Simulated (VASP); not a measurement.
The system is Yb.

```
Yb
1.0
     0.00000    2.74310    2.74310
     2.74310    0.00000    2.74310
     2.74310    2.74310    0.00000
Yb
1
Cartesian
  0.0000 0.0000 0.0000
```

* Program: VASP 6.6.1
* Task: relaxation of cell and atoms
* Functional: LDA
* Potentials or basis: VASP PAW PBE potentials, release 64 (Yb)
* Cutoff: 600 eV
* k mesh: 7 × 7 × 7
* Occupations: gaussian, width 0.05 eV
* Spin: no spin polarisation

At the start: pressure -4.7 GPa; volume 41.28 Å³/atom.

Q: Where does the relaxation end?

A: Over 8 steps the energy falls by 227.0 meV/atom and the volume is 29.41 Å³/atom (-28.8 %); space group Fm-3m (No. 225, to 0.1 Å) before and after.

The path:
| step | energy change (eV) | largest force (eV/Å) | pressure (GPa) | volume (Å³) |
| --- | --- | --- | --- | --- |
| 1 | 0.0000 | 0.0000 | -4.69 | 41.28 |
| 2 | -0.1710 | 0.0000 | -2.62 | 34.48 |
| 3 | -0.2095 | 0.0000 | -2.19 | 31.99 |
| 4 | -0.2157 | 0.0000 | 1.80 | 27.38 |
| 5 | -0.2270 | 0.0000 | 0.11 | 29.22 |
| 6 | -0.2270 | 0.0000 | -0.22 | 29.44 |
| 7 | -0.2270 | 0.0000 | -0.17 | 29.43 |
| 8 | -0.2270 | 0.0000 | 0.00 | 29.41 |

Final structure:
```yaml
crystal:
  lattice:
    - [0.00000, 2.44996, 2.44996]
    - [2.44996, 0.00000, 2.44996]
    - [2.44996, 2.44996, 0.00000]
  atoms:
    - { symbol: Yb, position: [0.00000, 0.00000, 0.00000] }
```

Caveat: the volume moved by over 15 % at a fixed basis, so the end points are rough; the PAW data sets were made with another functional, which shifts forces and pressure a little.

Run time: the LDA cell relaxation behind this took 2.9 min on one MPI rank of Intel Xeon (Emerald Rapids). The command was `mpirun -np 1 vasp_std > vasp.out`. The host was shared, so the time is rough.
